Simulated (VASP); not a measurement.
# PbO (P6_3mc) in VASP: settings compared

Aim: see how the results for PbO move with the level of theory and the settings. Levels: PBE, r2SCAN, LDA. Tasks: single point.

Everything below comes from runs of VASP 6.6.1. Logs are shortened: lines on timing, memory, paths and dates and some standing lists are left out, and cuts for length are marked.

### 1 The cell of the first run

Symmetry: P6_3mc, No. 186, hexagonal system. Conventional cell: a = 4.197 Å, b = 4.197 Å, c = 5.622 Å, α = 90.00°, β = 90.00°, γ = 120.00°. Within 3.1 Å of Pb (site symmetry 3m) lie 4 O at 2.33 to 2.47 Å. O (site symmetry 3m) has 4 Pb at 2.33 to 2.47 Å within 3.1 Å.

### 2 Single point, PBE

INCAR reads:

```
SYSTEM = PbO
PREC = Accurate
ENCUT = 600
EDIFF = 1E-6
ISMEAR = 0
SIGMA = 0.01
LREAL = .FALSE.
LASPH = .TRUE.
NELM = 120
ALGO = Normal
ISIF = 2
LWAVE = .FALSE.
LCHARG = .FALSE.
GGA = PE
NBANDS = 28
GGA_COMPAT = .FALSE.
```

KPOINTS reads:

```
Automatic mesh
0
G
  3 3 2
  0 0 0
```

POSCAR reads:

```
PbO
1.0
    4.1968627369      0.0000000000      0.0000000000
   -2.0984313684      3.6345897463      0.0000000000
    0.0000000000      0.0000000000      5.6222893323
Pb O
2 2
Direct
    0.3333333333      0.6666666667     -0.0195315470
    0.6666666667      0.3333333333      0.4804684530
    0.3333333333      0.6666666667      0.3945315470
    0.6666666667      0.3333333333      0.8945315470
```

Potentials or basis: VASP PAW PBE potentials, release 64 (Pb_d, O).

Run with:

```sh
cat potpaw_PBE.64/Pb_d/POTCAR potpaw_PBE.64/O/POTCAR > POTCAR
mpirun -np 1 vasp_std > vasp.out
```

OUTCAR:

```text
SYSTEM = PbO
   PREC = Accurate
   ENCUT = 600
   EDIFF = 1E-6
   ISMEAR = 0
   LREAL = .FALSE.
   LASPH = .TRUE.
   NELM = 120
   ISIF = 2
   GGA = PE

 ion  position               nearest neighbor table
   1  0.333  0.667  0.980-   3 2.33   4 2.47   4 2.47   4 2.47   2 3.71   2 3.71   2 3.71   2 3.71
                             2 3.71   2 3.71
   2  0.667  0.333  0.480-   4 2.33   3 2.47   3 2.47   3 2.47   1 3.71   1 3.71   1 3.71   1 3.71
                             1 3.71   1 3.71
   3  0.333  0.667  0.395-   1 2.33   2 2.47   2 2.47   2 2.47
   4  0.667  0.333  0.895-   2 2.33   1 2.47   1 2.47   1 2.47

  LATTYP: Found a hexagonal cell.
 ALAT       =     4.1968627369
 C/A-ratio  =     1.3396409854

  Lattice vectors:

 A1 = (   4.1968627369,   0.0000000000,   0.0000000000)
 A2 = (  -2.0984313684,   3.6345897463,   0.0000000000)
 A3 = (   0.0000000000,   0.0000000000,   5.6222893323)

Analysis of symmetry for initial positions (statically):
=====================================================================
 Subroutine PRICEL returns:
 Original cell was already a primitive cell.

 Routine SETGRP: Setting up the symmetry group for a
 hexagonal supercell.

 Subroutine GETGRP returns: Found 12 space group operations
 (whereof  6 operations were pure point group operations)
 out of a pool of 24 trial point group operations.

The static configuration has the point symmetry C_3v.
 The point group associated with its full space group is C_6v.

Analysis of symmetry for dynamics (positions and initial velocities):
=====================================================================
 Subroutine PRICEL returns:
 Original cell was already a primitive cell.

 Routine SETGRP: Setting up the symmetry group for a
 hexagonal supercell.

 Subroutine GETGRP returns: Found 12 space group operations
 (whereof  6 operations were pure point group operations)
 out of a pool of 24 trial point group operations.

The dynamic configuration has the point symmetry C_3v.
 The point group associated with its full space group is C_6v.

 Subroutine INISYM returns: Found 12 space group operations
 (whereof  6 operations are pure point group operations),
 and found     1 'primitive' translations

----------------------------------------------------------------------------------------

                                     Primitive cell

  volume of cell :      85.7617

  direct lattice vectors                    reciprocal lattice vectors
     4.196862737  0.000000000  0.000000000     0.238273220  0.137567108  0.000000000
    -2.098431368  3.634589746  0.000000000     0.000000000  0.275134216  0.000000000
     0.000000000  0.000000000  5.622289332     0.000000000  0.000000000  0.177863490

  length of vectors
     4.196862737  4.196862737  5.622289332     0.275134216  0.275134216  0.177863490

  position of ions in fractional coordinates (direct lattice)
     0.333333333  0.666666667  0.980468453
     0.666666667  0.333333333  0.480468453
     0.333333333  0.666666667  0.394531547
     0.666666667  0.333333333  0.894531547

  ion indices of the primitive-cell ions
   primitive index   ion index
                 1           1
                 2           2
                 3           3
                 4           4

----------------------------------------------------------------------------------------

 KPOINTS: Automatic mesh

Automatic generation of k-mesh.
 Grid dimensions read from file:
 generate k-points for:    3    3    2

 Generating k-lattice:

  Cartesian coordinates                     Fractional coordinates (reciprocal lattice)
     0.079424407  0.045855703  0.000000000     0.333333333  0.000000000  0.000000000
     0.000000000  0.091711405  0.000000000     0.000000000  0.333333333  0.000000000
     0.000000000  0.000000000  0.088931745     0.000000000  0.000000000  0.500000000

  Length of vectors
     0.091711405  0.091711405  0.088931745

  Shift w.r.t. Gamma in fractional coordinates (k-lattice)
     0.000000000  0.000000000  0.000000000

 Subroutine IBZKPT returns following result:
 ===========================================

 Found      6 irreducible k-points:

 Following reciprocal coordinates:
            Coordinates               Weight
  0.000000  0.000000  0.000000      1.000000
  0.333333  0.000000  0.000000      6.000000
  0.333333  0.333333  0.000000      2.000000
  0.000000  0.000000  0.500000      1.000000
  0.333333  0.000000  0.500000      6.000000
  0.333333  0.333333  0.500000      2.000000
   k-points           NKPTS =      6   k-points in BZ     NKDIM =      6   number of bands    NBANDS=     28
   number of dos      NEDOS =    301   number of ions     NIONS =      4
   total plane-waves  NPLWV =  62208
   dimension x,y,z NGX =    36 NGY =   36 NGZ =   48
   dimension x,y,z NGXF=    72 NGYF=   72 NGZF=   96
   ions per type =               2   2
   NGX,Y,Z   is equivalent  to a cutoff of  14.26, 14.26, 14.19 a.u.
   NGXF,Y,Z  is equivalent  to a cutoff of  28.52, 28.52, 28.39 a.u.
 SYSTEM =  PbO
   PREC   = accura    normal or accurate (medium, high low for compatibility)
   ISTART =      0    job   : 0-new  1-cont  2-samecut
   ICHARG =      2    charge: 1-file 2-atom 10-const
   ISPIN  =      1    spin polarized calculation?
   LNONCOLLINEAR =      F non collinear calculations
   LSORBIT =      F    spin-orbit coupling
   LASPH  =      T    aspherical Exc in radial PAW
   ENCUT  =  600.0 eV  44.10 Ry    6.64 a.u.   8.38  8.38 11.23*2*pi/ulx,y,z
   NELM   =    120;   NELMIN=  2; NELMDL= -5     # of ELM steps
   EDIFF  = 0.1E-05   stopping-criterion for ELM
   LREAL  =      F    real-space projection
   EDIFFG = 0.1E-04   stopping-criterion for IOM
   NSW    =      0    number of steps for IOM
   IBRION =     -1    ionic relax: 0-MD 1-quasi-New 2-CG
   NFREE  =      0    steps in history (QN), initial steepest desc. (CG)
   ISIF   =      2    stress and relaxation
   ISYM   =      2    0-nonsym 1-usesym 2-fastsym
   POTIM  = 0.5000    time-step for ionic-motion
   TEBEG  =    0.0;   TEEND  =   0.0 temperature during run
   PSTRESS=    0.0 pullay stress
   NELECT =      40.0000    total number of electrons
   NUPDOWN=      -1.0000    fix difference up-down
   EMIN   =  10.00;   EMAX   =-10.00  energy-range for DOS
   EFERMI =   0.00;   METHOD = LEGACY
   ISMEAR =     0;   SIGMA  =   0.01  broadening in eV -4-tet -1-fermi 0-gaus
   EFERMI_NEDOS =   21; number of points for ismear=-14 and -15
   IALGO  =     38    algorithm
   IMIX   =      4    mixing-type and parameters
     AMIX     =   0.40;   BMIX     =  1.00
     AMIX_MAG =   1.60;   BMIX_MAG =  1.00
  volume/ion in A,a.u.               =      21.44       144.69
  Fermi-wavevector in a.u.,A,eV,Ry     =   1.269591  2.399178 21.930692  1.611860
  Thomas-Fermi vector in A             =   2.402624
   LORBIT       =      0    0 simple, 1 ext, 2 COOP (PROOUT), +10 PAW based schemes
   GGA     = PE    functional components
   LHFCALC =     F    Hartree Fock is set to
   AEXX    =    0.0000 exact exchange contribution
   IVDW    =     0    specifies the selected vdW correction
   LEPSILON=     F    determine dielectric tensor
   LRPA    =     F    only Hartree local field effects (RPA)
 non-spin polarized calculation
 Gauss-broadening in eV      SIGMA  =   0.01
  energy-cutoff  :      600.00
  volume of cell :       85.76
 maximum number of plane-waves:      2878
 NGX is ok and might be reduce to    36
   NGX = 17   NGY = 17   NGZ = 23

 number of electron      40.0000001 magnetization

 Free energy of the ion-electron system (eV)
  ---------------------------------------------------
  ext. energy  EPLUGINS =         0.00000000
  ---------------------------------------------------
  free energy    TOTEN  =       -20.77944041 eV

  energy without entropy =      -20.77944041  energy(sigma->0) =      -20.77944041

 E-fermi :   4.7485     XC(G=0):  -9.4421

 val. band max:        4.6506307556   @ k =   0.3333   0.3333   0.5000
 cond. band min:       6.6882045223   @ k =   0.3333   0.0000   0.5000
 fundamental gap:      2.0375737668
 Fermi energy:         4.7484557559

 k-point     1 :       0.0000    0.0000    0.0000
  band No.  band energies     occupation
      1     -13.1111      2.00000
      2     -12.9127      2.00000
      3     -11.4963      2.00000
      4     -11.4963      2.00000
      5     -11.4592      2.00000
      6     -11.4592      2.00000
[... 20 lines left out ...]
     27      12.4701      0.00000
     28      14.8666      0.00000

 k-point     2 :       0.3333    0.0000    0.0000
  band No.  band energies     occupation
      1     -13.0750      2.00000
      2     -12.9656      2.00000
      3     -11.5117      2.00000
      4     -11.4792      2.00000
      5     -11.4247      2.00000
      6     -11.4233      2.00000
[... 20 lines left out ...]
     27      13.5313      0.00000
     28      14.9010      0.00000

 k-point     3 :       0.3333    0.3333    0.0000
  band No.  band energies     occupation
      1     -13.0247      2.00000
      2     -13.0247      2.00000
      3     -11.5424      2.00000
      4     -11.4331      2.00000
      5     -11.4303      2.00000
      6     -11.4303      2.00000
[... 20 lines left out ...]
     27      11.7931      0.00000
     28      15.4375      0.00000

 k-point     4 :       0.0000    0.0000    0.5000
  band No.  band energies     occupation
      1     -12.9513      2.00000
      2     -12.9513      2.00000
      3     -11.5055      2.00000
      4     -11.5055      2.00000
      5     -11.5055      2.00000
      6     -11.5055      2.00000
[... 20 lines left out ...]
     27      13.4423      0.00000
     28      13.4423      0.00000

 k-point     5 :       0.3333    0.0000    0.5000
  band No.  band energies     occupation
      1     -12.9546      2.00000
      2     -12.9546      2.00000
      3     -11.4729      2.00000
      4     -11.4729      2.00000
      5     -11.4600      2.00000
      6     -11.4600      2.00000
[... 20 lines left out ...]
     27      14.1289      0.00000
     28      14.1289      0.00000

 k-point     6 :       0.3333    0.3333    0.5000
  band No.  band energies     occupation
      1     -12.9571      2.00000
      2     -12.9571      2.00000
      3     -11.4709      2.00000
      4     -11.4709      2.00000
      5     -11.4422      2.00000
      6     -11.4422      2.00000
[... 20 lines left out ...]
     27      14.9878      0.00000
     28      14.9878      0.00000

------------------------ aborting loop because EDIFF is reached ----------------------------------------

  FORCE on cell =-STRESS in cart. coord.  units (eV):
  Direction    XX          YY          ZZ          XY          YZ          ZX
  --------------------------------------------------------------------------------------
  -------------------------------------------------------------------------------------
  Total        0.8315346      0.8315346      2.5107381      0.0000000      0.0000000      0.0000000
  in kB       15.5345097     15.5345097     46.9049462      0.0000000      0.0000000      0.0000000
  external PRESSURE =      25.9913219 kB  Pullay stress =       0.0000000 kB

 VOLUME and BASIS-vectors are now :
 -----------------------------------------------------------------------------
  energy-cutoff  :      600.00
  volume of cell :       85.76
      direct lattice vectors                 reciprocal lattice vectors
     4.196862737  0.000000000  0.000000000     0.238273220  0.137567108  0.000000000
    -2.098431368  3.634589746  0.000000000     0.000000000  0.275134216  0.000000000
     0.000000000  0.000000000  5.622289332     0.000000000  0.000000000  0.177863490

 POSITION                                       TOTAL-FORCE (eV/Angst)
 -----------------------------------------------------------------------------------
     -0.00000      2.42306      5.51248        -0.000000      0.000000      0.017565
      2.09843      1.21153      2.70133         0.000000      0.000000      0.017565
     -0.00000      2.42306      2.21817         0.000000     -0.000000     -0.017565
      2.09843      1.21153      5.02932        -0.000000      0.000000     -0.017565
 -----------------------------------------------------------------------------------
    total drift:                               -0.000000      0.000000      0.001129

  FREE ENERGIE OF THE ION-ELECTRON SYSTEM (eV)
  ---------------------------------------------------
  free  energy   TOTEN  =       -20.7794404142 eV

  energy  without entropy=      -20.7794404142  energy(sigma->0) =      -20.77944041
```

It took 31 s on 1 thread of Intel Xeon (Emerald Rapids), shared host; peak memory 0.24 GiB.

Results:

- Free energy: -20.7794 eV
- Pressure: 2.6 GPa
- Largest force: 0.018 eV/Å
- Band gap on the k mesh: 2.04 eV (least direct gap 2.07 eV)

Forces in eV/Å, atoms in the order of the input:
```
Pb   0.000  0.000  0.018
Pb   0.000  0.000  0.018
O    0.000  0.000 -0.018
O    0.000  0.000 -0.018
```

Stress tensor (GPa, compression positive):
```
1.55 0.00 0.00
0.00 1.55 0.00
0.00 0.00 4.69
```

Caveat: the k points lie up to 0.58 Å⁻¹ apart; the structure was generated, so it needn't be the stable form of PbO; spin-orbit coupling is left out, which moves the levels of the heavy elements. A k mesh can miss the band edges.

### 3 Single point, r2SCAN

POSCAR is that of step 2.

INCAR.step1 reads:

```
PREC = Accurate
ENCUT = 660
ISMEAR = 0
SIGMA = 0.01
LREAL = F
LASPH = T
NELM = 120
NBANDS = 28
GGA = PE
ALGO = Normal
EDIFF = 1E-5
LWAVE = T
LCHARG = F
GGA_COMPAT = F
```

INCAR.step2 reads:

```
PREC = Accurate
ENCUT = 660
EDIFF = 1E-6
ISMEAR = 0
SIGMA = 0.01
LREAL = F
LASPH = T
NELM = 120
ALGO = Normal
ISIF = 2
LWAVE = F
LCHARG = F
METAGGA = R2SCAN
LMIXTAU = T
NBANDS = 28
ISTART = 1
GGA_COMPAT = F
```

KPOINTS reads:

```
Automatic mesh
0
Gamma
  6 6 2
```

Potentials or basis: VASP PAW PBE potentials, release 64 (Pb_d, O).

Run with:

```sh
cat potpaw_PBE.64/Pb_d/POTCAR potpaw_PBE.64/O/POTCAR > POTCAR
cp INCAR.step1 INCAR
mpirun -np 1 vasp_std > vasp.out
cp INCAR.step2 INCAR
mpirun -np 1 vasp_std > vasp.out
```

Wall time 2.9 min (1 thread of Intel Xeon 8481C, shared host); peak memory 0.26 GiB.

Results (log left out):

* Free energy: -128.4743 eV
* Pressure: 0.5 GPa
* Largest force: 0.070 eV/Å
* Band gap on the k mesh: 2.03 eV (least direct gap 2.32 eV)

Forces in eV/Å, atoms in the order of the input:
```
Pb   0.000  0.000  0.070
Pb   0.000  0.000  0.070
O    0.000  0.000 -0.070
O    0.000  0.000 -0.070
```

Stress tensor (GPa, compression positive):
```
-0.21  0.00  0.00
 0.00 -0.21  0.00
 0.00  0.00  1.84
```

Levels at points of the mesh, in eV from the valence-band top:
```csv
k point,band 17,band 18,band 19,band 20,band 21,band 22,band 23,band 24
"(0.00, 0.00, 0.00)",-3.06,-2.30,-2.30,-2.30,4.04,4.93,4.93,5.68
"(0.50, 0.00, 0.00)",-3.13,-2.70,-1.02,-0.84,2.27,3.68,5.18,5.67
"(0.00, 0.00, 0.50)",-2.66,-2.66,-1.68,-1.68,3.86,3.86,5.07,5.07
"(0.50, 0.00, 0.50)",-2.79,-2.79,-0.68,-0.68,2.03,2.03,5.10,5.10
```

Caveat: the k points lie up to 0.56 Å⁻¹ apart; the structure was generated, so it needn't be the stable form of PbO; the PAW data sets were made with another functional, which shifts forces and pressure a little; spin-orbit coupling is left out, which moves the levels of the heavy elements.

(Part 1 of 2 ends here.)
